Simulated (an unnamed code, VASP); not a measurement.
# La3ScAs4 in VASP and in the unnamed code

```
Sc As La
1.0
     6.12157    0.00000    0.00000
     0.00000    6.12157    0.00000
     0.00000    0.00000    6.12157
Sc As La
1 4 3
Direct
  0.00000 0.00000 0.00000
  0.50000 0.50000 0.50000
  0.00000 0.00000 0.50000
  0.00000 0.50000 0.00000
  0.50000 0.00000 0.00000
  0.50000 0.50000 0.00000
  0.50000 0.00000 0.50000
  0.00000 0.50000 0.50000
```

Alike in both runs: task single point; functional r2SCAN; k mesh 4 × 4 × 4; occupations fermi-dirac, width 0.02 eV; no spin polarisation.

```csv
,VASP,unnamed code
version,VASP 6.6.1,unnamed code
potentials or method,"VASP PAW PBE potentials, release 64 (Sc_sv, As, La)","plane waves, PAW"
plane-wave cutoff (eV),520,500
valence electrons in the cell,64,104
```

```tsv
	VASP	unnamed code	unnamed code less VASP
pressure (GPa)	-2.1	-2.0	+0.08
```

VASP's potentials were made for PBE, not for r2SCAN. With one functional, cell and mesh, what is left measures potentials, basis and numerics. VASP's potentials hold 64 valence electrons a cell and the unnamed code's 104, so a difference there can come from the potentials and not from the codes.

Neither program's run includes spin-orbit coupling.

Run times:

|  | VASP | unnamed code |
| --- | --- | --- |
| wall time | not given | 14 s |
| run on | 1 core | 2 threads |
| processor | Intel Xeon 6975P-C (Granite Rapids) | Arm Neoverse V1 |
| launch command | `mpirun -np 1 vasp_std > vasp.out` | `dft run input.yaml --threads 2 --pin off --max-ram 3686MiB --backend cpu --events-out ev --progress --plain --runs-dir out` |

Each run was timed once on a shared host, so it is rough. A run may also have computed things that aren't shown. The unnamed code was a development build. These times show the scale of the cost.
